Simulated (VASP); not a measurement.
Write the native input for VASP 6.6.1 that does the following.

* Task: single point
* Functional: PBEsol
* Potentials or basis: VASP PAW PBE potentials, release 64 (Ba_sv, Sr_sv)
* Cutoff: 520 eV
* k mesh: 4 × 3 × 1
* Occupations: methfessel-paxton, width 0.05 eV
* Spin: no spin polarisation
* Dipole correction: yes
* Further INCAR settings: ALGO = Normal; EDIFF = 1e-06; NBANDS = 28

The structure of BaSr lies in POSCAR:

```
BaSr
1.0
    4.2783540000      0.0000000000      0.0000000000
    0.0000000000      6.9208260000      0.0000000000
    0.0000000000      0.0000000000     19.0963522855
Ba Sr
2 2
Direct
    0.0000000000      0.0000000000      0.3403791417
    0.6876068858      0.0000000000      0.5532069528
    0.3438034429      0.5000000000      0.4467930472
    0.0314103287      0.5000000000      0.6596208583
```

The input as run:

INCAR

```
SYSTEM = BaSr
  PREC = Accurate
  ENCUT = 520
  EDIFF = 1E-6
  ISMEAR = 1
  SIGMA = 0.05
  LREAL = .False.
  LASPH = .True.
  NELM = 100
  ALGO = Normal
  ISIF = 2
  LWAVE = .False.
  LCHARG = .False.
  LDIPOL = .True.
  IDIPOL = 3
  DIPOL = 0.5 0.5 0.500
  GGA = PS
  NBANDS = 28
```

KPOINTS

```
Automatic mesh
0
Gamma
  4 3 1
  0 0 0
```

Potentials or basis: VASP PAW PBE potentials, release 64 (Ba_sv, Sr_sv).

Run with:

```sh
$ cat potpaw_PBE.64/Ba_sv/POTCAR potpaw_PBE.64/Sr_sv/POTCAR > POTCAR
$ mpirun -np 1 vasp_std > vasp.out
```

It gave:

The largest force is 0.252 eV/Å. The band gap on the k mesh is zero (bands 20 and 21 overlap by 0.11 eV).

Caveat: the k points lie up to 0.37 Å⁻¹ apart; the PAW data sets were made with another functional, which shifts forces and pressure a little; spin-orbit coupling is left out, which moves the levels of the heavy elements.

Run time: 97 s on 1 thread of Intel(R) Xeon(R) 6975P-C (Granite Rapids), with other jobs on the host, peak memory 0.55 GiB.
